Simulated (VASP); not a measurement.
# Mg3Zn2O (R-3m) in VASP: single point with PBE

Aim: the single point of Mg3Zn2O with PBE.

Program: VASP 6.6.1. These are calculated values, not measurements. Logs are shortened: lines on timing, memory, paths and dates and some standing lists are left out, and cuts for length are marked.

### 1 The cell of the first run

It takes space group R-3m (No. 166, trigonal). Conventional cell: a = 5.840 Å, b = 5.840 Å, c = 9.682 Å, α = 90.00°, β = 90.00°, γ = 120.00°. Mg (site symmetry 2/m) has 2 O at 2.33 Å and 6 Zn at 2.67 to 3.14 Å and 4 Mg at 2.92 Å within 3.2 Å. Within 3.2 Å of Zn (site symmetry 3m) lie 1 Zn at 2.32 Å and 9 Mg at 2.67 to 3.14 Å. O (site symmetry -3m) has 6 Mg at 2.33 Å within 3.1 Å.

### 2 Single point, PBE

The input, INCAR:

```
SYSTEM = Mg3Zn2O
PREC = Accurate
ENCUT = 600
EDIFF = 1E-6
ISMEAR = 0
SIGMA = 0.1
LREAL = .False.
LASPH = .True.
NELM = 120
ALGO = Normal
ISIF = 2
LWAVE = .False.
LCHARG = .False.
GGA = PE
NBANDS = 27
GGA_COMPAT = .False.
```

The input, KPOINTS:

```
Automatic mesh
0
Gamma
  12 12 12
  0 0 0
```

The input, POSCAR:

```
Mg3Zn2O
1.0
    2.9199812339      1.6858519514      3.2272962947
   -2.9199812339      1.6858519514      3.2272962947
    0.0000000000     -3.3717039028      3.2272962947
Mg Zn O
3 2 1
Direct
    0.0000000000      0.0000000000      0.5000000000
    0.0000000000      0.5000000000      0.0000000000
    0.5000000000      0.0000000000      0.0000000000
    0.6197952810      0.6197952810      0.6197952810
    0.3802047190      0.3802047190      0.3802047190
    0.0000000000      0.0000000000      0.0000000000
```

Potentials or basis: VASP PAW PBE potentials, release 64 (Mg, Zn, O).

The run is started by

```sh
$ cat potpaw_PBE.64/Mg/POTCAR potpaw_PBE.64/Zn/POTCAR potpaw_PBE.64/O/POTCAR > POTCAR
$ mpirun -np 1 vasp_std > vasp.out
```

OUTCAR:

```text
SYSTEM = Mg3Zn2O
   PREC = Accurate
   ENCUT = 600
   EDIFF = 1E-6
   ISMEAR = 0
   LREAL = .False.
   LASPH = .True.
   NELM = 120
   ISIF = 2
   GGA = PE

 ion  position               nearest neighbor table
   1  0.000  0.000  0.500-   6 2.33   6 2.33   4 2.67   5 2.67   3 2.92   2 2.92   2 2.92   3 2.92
                             4 3.14   5 3.14   4 3.14   5 3.14   2 3.64   2 3.64   3 3.64   3 3.64
   2  0.000  0.500  0.000-   6 2.33   6 2.33   4 2.67   5 2.67   1 2.92   1 2.92   3 2.92   3 2.92
                             4 3.14   5 3.14   4 3.14   5 3.14   3 3.64   3 3.64   1 3.64   1 3.64
   3  0.500  0.000  0.000-   6 2.33   6 2.33   4 2.67   5 2.67   1 2.92   1 2.92   2 2.92   2 2.92
                             5 3.14   4 3.14   5 3.14   4 3.14   2 3.64   2 3.64   1 3.64   1 3.64
   4  0.620  0.620  0.620-   5 2.32   1 2.67   3 2.67   2 2.67   2 3.14   3 3.14   3 3.14   2 3.14
                             1 3.14   1 3.14
   5  0.380  0.380  0.380-   4 2.32   1 2.67   3 2.67   2 2.67   2 3.14   3 3.14   2 3.14   3 3.14
                             1 3.14   1 3.14
   6  0.000  0.000  0.000-   1 2.33   1 2.33   3 2.33   2 2.33   2 2.33   3 2.33

  LATTYP: Found a trigonal (rhomboedric) cell.
 ALAT       =     4.6673149221
 COS(alpha) =     0.2171908281

  Lattice vectors:

 A1 = (   2.9199812339,   1.6858519514,   3.2272962947)
 A2 = (  -2.9199812339,   1.6858519514,   3.2272962947)
 A3 = (   0.0000000000,  -3.3717039028,   3.2272962947)

Analysis of symmetry for initial positions (statically):
=====================================================================
 Subroutine PRICEL returns:
 Original cell was already a primitive cell.

 Routine SETGRP: Setting up the symmetry group for a
 trigonal (rhombohedral) supercell.

 Subroutine GETGRP returns: Found 12 space group operations
 (whereof 12 operations were pure point group operations)
 out of a pool of 12 trial point group operations.

The static configuration has the point symmetry D_3d.

Analysis of symmetry for dynamics (positions and initial velocities):
=====================================================================
 Subroutine PRICEL returns:
 Original cell was already a primitive cell.

 Routine SETGRP: Setting up the symmetry group for a
 trigonal (rhombohedral) supercell.

 Subroutine GETGRP returns: Found 12 space group operations
 (whereof 12 operations were pure point group operations)
 out of a pool of 12 trial point group operations.

The dynamic configuration has the point symmetry D_3d.

 Subroutine INISYM returns: Found 12 space group operations
 (whereof 12 operations are pure point group operations),
 and found     1 'primitive' translations

----------------------------------------------------------------------------------------

                                     Primitive cell

  volume of cell :      95.3212

  direct lattice vectors                    reciprocal lattice vectors
     2.919981234  1.685851951  3.227296295     0.171233977  0.098861983  0.103285631
    -2.919981234  1.685851951  3.227296295    -0.171233977  0.098861983  0.103285631
     0.000000000 -3.371703903  3.227296295     0.000000000 -0.197723966  0.103285631

  length of vectors
     4.667314922  4.667314922  4.667314922     0.223075521  0.223075521  0.223075521

  position of ions in fractional coordinates (direct lattice)
     0.000000000  0.000000000  0.500000000
     0.000000000  0.500000000  0.000000000
     0.500000000  0.000000000  0.000000000
     0.619795281  0.619795281  0.619795281
     0.380204719  0.380204719  0.380204719
     0.000000000  0.000000000  0.000000000

  ion indices of the primitive-cell ions
   primitive index   ion index
                 1           1
                 2           2
                 3           3
                 4           4
                 5           5
                 6           6

----------------------------------------------------------------------------------------

 KPOINTS: Automatic mesh

Automatic generation of k-mesh.
 Grid dimensions read from file:
 generate k-points for:   12   12   12

 Generating k-lattice:

  Cartesian coordinates                     Fractional coordinates (reciprocal lattice)
     0.014269498  0.008238499  0.008607136     0.083333333  0.000000000 -0.000000000
    -0.014269498  0.008238499  0.008607136     0.000000000  0.083333333 -0.000000000
     0.000000000 -0.016476997  0.008607136    -0.000000000 -0.000000000  0.083333333

  Length of vectors
     0.018589627  0.018589627  0.018589627

  Shift w.r.t. Gamma in fractional coordinates (k-lattice)
     0.000000000  0.000000000  0.000000000

 Subroutine IBZKPT returns following result:
 ===========================================

 Found    189 irreducible k-points:

 Following reciprocal coordinates:
            Coordinates               Weight
  0.000000  0.000000  0.000000      1.000000
  0.083333  0.000000  0.000000      6.000000
  0.166667  0.000000 -0.000000      6.000000
  0.250000  0.000000  0.000000      6.000000
  0.333333  0.000000 -0.000000      6.000000
  0.416667  0.000000  0.000000      6.000000
[... 16 lines left out ...]
  0.500000  0.166667  0.000000     12.000000
 -0.416667  0.166667 -0.000000     12.000000
 [... further k-points ...]
   k-points           NKPTS =    189   k-points in BZ     NKDIM =    189   number of bands    NBANDS=     27
   number of dos      NEDOS =    301   number of ions     NIONS =      6
   total plane-waves  NPLWV =  64000
   dimension x,y,z NGX =    40 NGY =   40 NGZ =   40
   dimension x,y,z NGXF=    80 NGYF=   80 NGZF=   80
   ions per type =               3   2   1
   NGX,Y,Z   is equivalent  to a cutoff of  14.25, 14.25, 14.25 a.u.
   NGXF,Y,Z  is equivalent  to a cutoff of  28.50, 28.50, 28.50 a.u.
 SYSTEM =  Mg3Zn2O
   PREC   = accura    normal or accurate (medium, high low for compatibility)
   ISTART =      0    job   : 0-new  1-cont  2-samecut
   ICHARG =      2    charge: 1-file 2-atom 10-const
   ISPIN  =      1    spin polarized calculation?
   LNONCOLLINEAR =      F non collinear calculations
   LSORBIT =      F    spin-orbit coupling
   LASPH  =      T    aspherical Exc in radial PAW
   ENCUT  =  600.0 eV  44.10 Ry    6.64 a.u.   9.32  9.32  9.32*2*pi/ulx,y,z
   NELM   =    120;   NELMIN=  2; NELMDL= -5     # of ELM steps
   EDIFF  = 0.1E-05   stopping-criterion for ELM
   LREAL  =      F    real-space projection
   EDIFFG = 0.1E-04   stopping-criterion for IOM
   NSW    =      0    number of steps for IOM
   IBRION =     -1    ionic relax: 0-MD 1-quasi-New 2-CG
   NFREE  =      0    steps in history (QN), initial steepest desc. (CG)
   ISIF   =      2    stress and relaxation
   ISYM   =      2    0-nonsym 1-usesym 2-fastsym
   POTIM  = 0.5000    time-step for ionic-motion
   TEBEG  =    0.0;   TEEND  =   0.0 temperature during run
   PSTRESS=    0.0 pullay stress
   NELECT =      36.0000    total number of electrons
   NUPDOWN=      -1.0000    fix difference up-down
   EMIN   =  10.00;   EMAX   =-10.00  energy-range for DOS
   EFERMI =   0.00;   METHOD = LEGACY
   ISMEAR =     0;   SIGMA  =   0.10  broadening in eV -4-tet -1-fermi 0-gaus
   EFERMI_NEDOS =   21; number of points for ismear=-14 and -15
   IALGO  =     38    algorithm
   IMIX   =      4    mixing-type and parameters
     AMIX     =   0.40;   BMIX     =  1.00
     AMIX_MAG =   1.60;   BMIX_MAG =  1.00
  volume/ion in A,a.u.               =      15.89       107.21
  Fermi-wavevector in a.u.,A,eV,Ry     =   1.183348  2.236203 19.052407  1.400312
  Thomas-Fermi vector in A             =   2.319584
   LORBIT       =      0    0 simple, 1 ext, 2 COOP (PROOUT), +10 PAW based schemes
   GGA     = PE    functional components
   LHFCALC =     F    Hartree Fock is set to
   AEXX    =    0.0000 exact exchange contribution
   IVDW    =     0    specifies the selected vdW correction
   LEPSILON=     F    determine dielectric tensor
   LRPA    =     F    only Hartree local field effects (RPA)
 non-spin polarized calculation
 Gauss-broadening in eV      SIGMA  =   0.10
  energy-cutoff  :      600.00
  volume of cell :       95.32
 maximum number of plane-waves:      3204
 NGX is ok and might be reduce to    40

 number of electron      35.9999996 magnetization

 Free energy of the ion-electron system (eV)
  ---------------------------------------------------
  ext. energy  EPLUGINS =         0.00000000
  ---------------------------------------------------
  free energy    TOTEN  =       -15.30072936 eV

  energy without entropy =      -15.29356148  energy(sigma->0) =      -15.29714542

 E-fermi :   3.2431     XC(G=0):  -9.9878

 val. band max:        3.2359077003   @ k =   0.1667   0.1667   0.0833
 cond. band min:       3.2445955176   @ k =   0.5000   0.0833   0.0000
 fundamental gap:      0.0086878173
 Fermi energy:         3.2430951976

 k-point     1 :       0.0000    0.0000    0.0000
  band No.  band energies     occupation
      1     -14.6685      2.00000
      2      -4.8882      2.00000
      3      -4.4313      2.00000
      4      -4.4313      2.00000
      5      -4.1479      2.00000
      6      -4.1479      2.00000
[... 19 lines left out ...]
     26       8.7464      0.00000
     27       8.7464      0.00000

 k-point     2 :       0.0833    0.0000    0.0000
  band No.  band energies     occupation
      1     -14.6663      2.00000
      2      -4.8800      2.00000
      3      -4.4332      2.00000
      4      -4.4281      2.00000
      5      -4.1516      2.00000
      6      -4.1458      2.00000
[... 19 lines left out ...]
     26       9.1201      0.00000
     27       9.3394      0.00000

 k-point     3 :       0.1667    0.0000   -0.0000
  band No.  band energies     occupation
      1     -14.6601      2.00000
      2      -4.8588      2.00000
      3      -4.4381      2.00000
      4      -4.4192      2.00000
      5      -4.1609      2.00000
      6      -4.1491      2.00000
[... 19 lines left out ...]
     26       9.5548      0.00000
     27      10.2354      0.00000

 k-point     4 :       0.2500    0.0000    0.0000
  band No.  band energies     occupation
      1     -14.6517      2.00000
      2      -4.8324      2.00000
      3      -4.4447      2.00000
      4      -4.4063      2.00000
      5      -4.1717      2.00000
      6      -4.1634      2.00000
[... 19 lines left out ...]
     26       9.5039      0.00000
     27      11.0923      0.00000

 k-point     5 :       0.3333    0.0000   -0.0000
  band No.  band energies     occupation
      1     -14.6433      2.00000
      2      -4.8090      2.00000
      3      -4.4511      2.00000
      4      -4.3927      2.00000
      5      -4.1812      2.00000
      6      -4.1785      2.00000
[... 19 lines left out ...]
     26       9.1870      0.00000
     27      10.8947      0.00000

 k-point     6 :       0.4167    0.0000    0.0000
  band No.  band energies     occupation
      1     -14.6371      2.00000
      2      -4.7937      2.00000
      3      -4.4556      2.00000
      4      -4.3824      2.00000
      5      -4.1893      2.00000
      6      -4.1876      2.00000
[... 444 lines left out ...]
      1     -14.6368      2.00000
      2      -4.7885      2.00000
      3      -4.4461      2.00000
      4      -4.3887      2.00000
      5      -4.1897      2.00000
      6      -4.1283      2.00000
[... 19 lines left out ...]
     26      10.0277      0.00000
     27      11.0561      0.00000

 k-point    22 :       0.4167    0.1667    0.0000
  band No.  band energies     occupation
      1     -14.6305      2.00000
      2      -4.7714      2.00000
      3      -4.4497      2.00000
      4      -4.3811      2.00000
      5      -4.1915      2.00000
      6      -4.1353      2.00000
[... 19 lines left out ...]
     26       9.9908      0.00000
     27      11.3072      0.00000

 k-point    23 :       0.5000    0.1667    0.0000
  band No.  band energies     occupation
      1     -14.6279      2.00000
      2      -4.7624      2.00000
      3      -4.4506      2.00000
      4      -4.3805      2.00000
      5      -4.1895      2.00000
      6      -4.1397      2.00000
[... 19 lines left out ...]
     26      10.6495      0.00000
     27      11.2988      0.00000

 k-point    24 :      -0.4167    0.1667   -0.0000
  band No.  band energies     occupation
      1     -14.6296      2.00000
      2      -4.7630      2.00000
      3      -4.4485      2.00000
      4      -4.3868      2.00000
      5      -4.1843      2.00000
      6      -4.1405      2.00000
[... 19 lines left out ...]
     26      10.7204      0.00000
     27      11.2446      0.00000

 [... further k-points ...]

------------------------ aborting loop because EDIFF is reached ----------------------------------------

  FORCE on cell =-STRESS in cart. coord.  units (eV):
  Direction    XX          YY          ZZ          XY          YZ          ZX
  --------------------------------------------------------------------------------------
  -------------------------------------------------------------------------------------
  Total       -0.1269611     -0.1269611     -0.0292729      0.0000000      0.0000000      0.0000000
  in kB       -2.1339862     -2.1339862     -0.4920246      0.0000000      0.0000000      0.0000000
  external PRESSURE =      -1.5866657 kB  Pullay stress =       0.0000000 kB

 VOLUME and BASIS-vectors are now :
 -----------------------------------------------------------------------------
  energy-cutoff  :      600.00
  volume of cell :       95.32
      direct lattice vectors                 reciprocal lattice vectors
     2.919981234  1.685851951  3.227296295     0.171233977  0.098861983  0.103285631
    -2.919981234  1.685851951  3.227296295    -0.171233977  0.098861983  0.103285631
     0.000000000 -3.371703903  3.227296295     0.000000000 -0.197723966  0.103285631

 POSITION                                       TOTAL-FORCE (eV/Angst)
 -----------------------------------------------------------------------------------
      0.00000     -1.68585      1.61365         0.000000      0.000000      0.000000
     -1.45999      0.84293      1.61365         0.000000     -0.000000      0.000000
      1.45999      0.84293      1.61365         0.000000      0.000000      0.000000
      0.00000      0.00000      6.00079         0.000000      0.000000      0.036743
      0.00000      0.00000      3.68110         0.000000     -0.000000     -0.036743
      0.00000      0.00000      0.00000        -0.000000      0.000000      0.000000
 -----------------------------------------------------------------------------------
    total drift:                               -0.000000     -0.000000      0.000000

  FREE ENERGIE OF THE ION-ELECTRON SYSTEM (eV)
  ---------------------------------------------------
  free  energy   TOTEN  =       -15.3007293633 eV

  energy  without entropy=      -15.2935614770  energy(sigma->0) =      -15.29714542
```

Run time: 12 min. Hardware: 1 thread of Oxide Virtual Turin-like, shared host; peak memory 0.63 GiB.

Results:

```yaml
Free_energy: -15.3007 eV
Pressure: -0.2 GPa
Largest_force: 0.037 eV/Å
Band_gap_on_the_k_mesh: zero (bands 18 and 19 overlap by 2.19 eV)
```

Forces in eV/Å, atoms in the order of the input:
```
Mg   0.000  0.000  0.000
Mg   0.000  0.000  0.000
Mg   0.000  0.000  0.000
Zn   0.000  0.000  0.037
Zn   0.000  0.000 -0.037
O    0.000  0.000  0.000
```

Levels at points of the mesh, in eV from the Fermi level:
| k point | band 14 | band 15 | band 16 | band 17 | band 18 | band 19 | band 20 | band 21 | band 22 | band 23 |
| --- | --- | --- | --- | --- | --- | --- | --- | --- | --- | --- |
| (0.00, 0.00, 0.00) | -3.97 | -3.97 | -1.14 | 0.19 | 0.19 | 0.29 | 1.37 | 1.37 | 4.88 | 4.88 |
| (0.50, 0.00, 0.00) | -4.42 | -3.91 | -3.00 | -0.07 | 0.24 | 0.78 | 1.06 | 3.14 | 3.62 | 4.20 |
| (0.50, 0.50, 0.00) | -4.92 | -4.14 | -2.35 | -2.05 | -1.05 | 0.92 | 1.86 | 3.78 | 3.89 | 4.74 |
| (0.50, 0.50, 0.50) | -4.20 | -4.20 | -3.84 | -1.98 | -1.98 | -0.98 | 2.51 | 2.51 | 2.75 | 7.96 |
